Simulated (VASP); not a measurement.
Wanted: the native input for a VASP 6.6.1 run.

* Task: single point
* Functional: PBE
* Potentials or basis: VASP PAW PBE potentials, release 64 (Mg, S)
* Cutoff: 600 eV
* k mesh: 6 × 6 × 4
* Occupations: gaussian, width 0.1 eV
* Spin: no spin polarisation
* Dipole correction: no
* Further INCAR settings: ALGO = Normal; EDIFF = 1e-06; NBANDS = 16

The structure of MgS lies in POSCAR:

```
MgS
1.0
    3.6856605868      0.0000000000      0.0000000000
    0.0000000000      3.6856605868      0.0000000000
    0.0000000000      0.0000000000      5.2433659552
Mg S
2 2
Direct
    0.0000000000      0.0000000000      0.0000000000
    0.5000000000      0.5000000000      0.5000000000
    0.5000000000      0.5000000000      0.0000000000
    0.0000000000      0.0000000000      0.5000000000
```

These files were run (other wordings do the same):

INCAR

```
  PREC = Accurate
  ENCUT = 600
  EDIFF = 1E-6
  ISMEAR = 0
  SIGMA = 0.1
  LREAL = False
  LASPH = True
  NELM = 120
  ALGO = Normal
  ISIF = 2
  LWAVE = False
  LCHARG = True
  GGA = PE
  LELF = True
  LVHAR = True
  NBANDS = 16
  GGA_COMPAT = False
```

KPOINTS

```
regular mesh
0
Gamma
  6 6 4
```

Potentials or basis: VASP PAW PBE potentials, release 64 (Mg, S).

Command:

```console
$ cat potpaw_PBE.64/Mg/POTCAR potpaw_PBE.64/S/POTCAR > POTCAR
$ mpirun -np 1 vasp_std > vasp.out
```

Results of the run:

- Pressure: 0.0 GPa
- Band gap on the k mesh: 2.72 eV

It took 59 s on 1 thread of Intel Xeon 8481C, on a shared host, peak memory 0.2 GiB.
